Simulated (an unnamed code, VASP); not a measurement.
# Two plane-wave programs on SiO2

File INCAR:

```
ALGO = Normal ; EDIFF = 1E-6
ENCUT = 520 ; ISIF = 2
ISMEAR = 0 ; LASPH = True
LCHARG = True ; LELF = True
LREAL = False ; LVHAR = True
LWAVE = False ; NBANDS = 44
NELM = 100 ; PREC = Accurate
SIGMA = 0.02
```

Contents of KPOINTS:

```
k-points
0
Gamma
  6 6 6
```

The input POSCAR:

```
SiO2
1.0
   -4.4553296906      4.4553296906      2.6073622167
    4.4553296906     -4.4553296906      2.6073622167
    4.4141620169      4.4964973644     -2.5832699397
Si O
4 8
Direct
    0.1757922243      0.1791095833      0.3538576073
    0.8247156342      0.1785697874      0.0033172343
    0.1752843658      0.8214302126     -0.0033172343
    0.8242077757      0.8208904167      0.6461423927
    0.5000000000      0.5000000000      0.5000000000
    0.0000000000      0.5000000000      0.0000000000
    0.5000000000      0.0000000000      0.0000000000
    0.0000000000      0.0000000000      0.5000000000
    0.0003991546      0.2162015714      0.2157998746
    0.7977098940     -0.0004616376      0.7981730142
    0.2022901060      0.0004616376      0.2018269858
   -0.0003991546      0.7837984286      0.7842001254
```

Input for the unnamed code:

```yaml
crystal:
  lattice:
    - [-4.4553296906, 4.4553296906, 2.6073622167]
    - [4.4553296906, -4.4553296906, 2.6073622167]
    - [4.4141620169, 4.4964973644, -2.5832699397]
  atoms:
    - { symbol: Si, position: [0.1757922243, 0.1791095833, 0.3538576073] }
    - { symbol: Si, position: [0.8247156342, 0.1785697874, 0.0033172343] }
    - { symbol: Si, position: [0.1752843658, 0.8214302126, -0.0033172343] }
    - { symbol: Si, position: [0.8242077757, 0.8208904167, 0.6461423927] }
    - { symbol: O, position: [0.5, 0.5, 0.5] }
    - { symbol: O, position: [0.0, 0.5, 0.0] }
    - { symbol: O, position: [0.5, 0.0, 0.0] }
    - { symbol: O, position: [0.0, 0.0, 0.5] }
    - { symbol: O, position: [0.0003991546, 0.2162015714, 0.2157998746] }
    - { symbol: O, position: [0.797709894, -0.0004616376, 0.7981730142] }
    - { symbol: O, position: [0.202290106, 0.0004616376, 0.2018269858] }
    - { symbol: O, position: [-0.0003991546, 0.7837984286, 0.7842001254] }
basis:
  ecutwfc: 420
kpoints:
  mp_grid: { grid: [6, 6, 6] }
  band_path: { path: [VBM, CBM], npoints: 2 }
hamiltonian:
  xc: lda
scf:
  occupations: { method: gaussian, width: 0.02 }
output:
  forces: true
  stress: true
  eigenvalues: true
checkpoint:
  read: start.run
  write: ck
  compress: false
  write_wavefunctions: false
  write_every: 100000
```

Alike in both runs: task single point; functional LDA; k mesh 6 × 6 × 6; occupations gaussian, width 0.02 eV; no spin polarisation.

|  | VASP | unnamed code |
| --- | --- | --- |
| version | VASP 6.6.1 | unnamed code |
| potentials or method | VASP PAW LDA potentials, release 64 (Si, O), cutoff 520 eV | scalar-relativistic, plane waves, PAW |
| valence electrons in the cell | 64 | 64 |

|  | VASP | unnamed code | unnamed code less VASP |
| --- | --- | --- | --- |
| gap on the k mesh at the Fermi level (eV) | 5.33 | 5.34 | +0.006 |
| least direct gap on the mesh (eV) | 5.34 | 5.35 | +0.006 |
| pressure (GPa) | 0.3 | -0.1 | -0.43 |
| traceless stress, the component that is largest in VASP (GPa) | -0.13 | -0.13 | 0.000 |
| rms of the force components (eV/Å) | 0.010 | 0.002 | -0.0086 |

LDA's correlation is that of Perdew and Zunger in VASP and of Perdew and Wang (1992) in the unnamed code. Atom by atom the forces differ by 0.010 eV/Å (rms over components).

Cost of the runs:

|  | unnamed code | VASP |
| --- | --- | --- |
| wall time | 58 s | not given |
| run on | 2 threads | 1 core |
| processor | Intel Xeon Platinum 8488C (Sapphire Rapids) | virtual AMD Turin |
| launch command | `dft run input.yaml --threads 2 --pin off --max-ram 5120MiB --backend cpu --events-out ev --progress --plain --runs-dir out` | `mpirun -np 1 vasp_std > vasp.out` |

Each time is that of a single run on a host shared with other jobs, which can slow it. A time includes anything else that the run computed. The unnamed code was a development build. These times show the scale of the cost.
